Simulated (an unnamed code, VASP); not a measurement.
GaP: VASP beside the unnamed code

INCAR

```
PREC = Accurate
ENCUT = 520
EDIFF = 1E-6
ISMEAR = 0
SIGMA = 0.05
LREAL = F
LASPH = T
NELM = 100
ALGO = Normal
ISIF = 2
LWAVE = F
LCHARG = F
GGA = CA
NBANDS = 26
```

The input KPOINTS:

```
Automatic mesh
0
Gamma
  9 9 9
```

POSCAR

```
GaP
1.0
    1.8426023809      1.0638269806      6.5016839210
   -1.8426023809      1.0638269806      6.5016839210
    0.0000000000     -2.1276539612      6.5016839210
Ga P
2 2
Direct
    0.4359784395      0.4359784395      0.4359784395
    0.5640215605      0.5640215605      0.5640215605
    0.0580350955      0.0580350955      0.0580350955
    0.9419649045      0.9419649045      0.9419649045
```

Input for the unnamed code:

```yaml
crystal:
  lattice:
    - [1.8426023809, 1.0638269806, 6.501683921]
    - [-1.8426023809, 1.0638269806, 6.501683921]
    - [0.0, -2.1276539612, 6.501683921]
  atoms:
    - { symbol: Ga, position: [0.4359784395, 0.4359784395, 0.4359784395] }
    - { symbol: Ga, position: [0.5640215605, 0.5640215605, 0.5640215605] }
    - { symbol: P, position: [0.0580350955, 0.0580350955, 0.0580350955] }
    - { symbol: P, position: [0.9419649045, 0.9419649045, 0.9419649045] }
basis:
  ecutwfc: 420
kpoints:
  mp_grid: { grid: [9, 9, 9] }
hamiltonian:
  xc: lda
  pseudopotentials: { kind: paw, paw: { folder: soft_1 } }
scf:
  occupations: { method: gaussian, width: 0.05 }
output:
  forces: true
  stress: true
  eigenvalues: true
```

Alike in both runs: task single point; functional LDA; k mesh 9 × 9 × 9; occupations gaussian, width 0.05 eV; no spin polarisation.

|  | VASP | unnamed code |
| --- | --- | --- |
| version | VASP 6.6.1 | unnamed code |
| potentials or method | VASP PAW LDA potentials, release 64 (Ga_d, P) | scalar-relativistic, plane waves, PAW |
| plane-wave cutoff (eV) | 520 | 420 |
| valence electrons in the cell | 36 | 36 |

|  | VASP | unnamed code | unnamed code less VASP |
| --- | --- | --- | --- |
| gap on the k mesh at the Fermi level (eV) | 0.48 | 0.48 | -0.005 |
| least direct gap on the mesh (eV) | 1.02 | 1.00 | -0.019 |
| pressure (GPa) | 2.6 | 2.5 | -0.12 |
| traceless stress, the component that is largest in VASP (GPa) | -8.61 | -8.55 | +0.062 |
| rms of the force components (eV/Å) | 0.340 | 0.328 | -0.0116 |

The unnamed code warns that its potentials were made for another functional, while VASP's fit it. LDA's correlation is that of Perdew and Zunger in VASP and of Perdew and Wang (1992) in the unnamed code. Atom by atom the forces differ by 0.014 eV/Å (rms over components).

Time and hardware:

|  | VASP | unnamed code |
| --- | --- | --- |
| wall time | not given | 7.7 s |
| run on | 1 core | 1 thread |
| processor | Intel Xeon 6975P-C (Granite Rapids) | Intel Xeon Platinum 8259CL (Skylake/Cascade Lake) |
| launch command | `mpirun -np 1 vasp_std > vasp.out` | `dft run input.yaml --threads 1 --pin off --max-ram 2048MiB --backend cpu --events-out ev --progress --plain --runs-dir out` |

Each time is that of a single run on a shared host, so it is rough. A run may also have computed things that aren't shown. The unnamed code was a development build. These times show the scale of the cost.
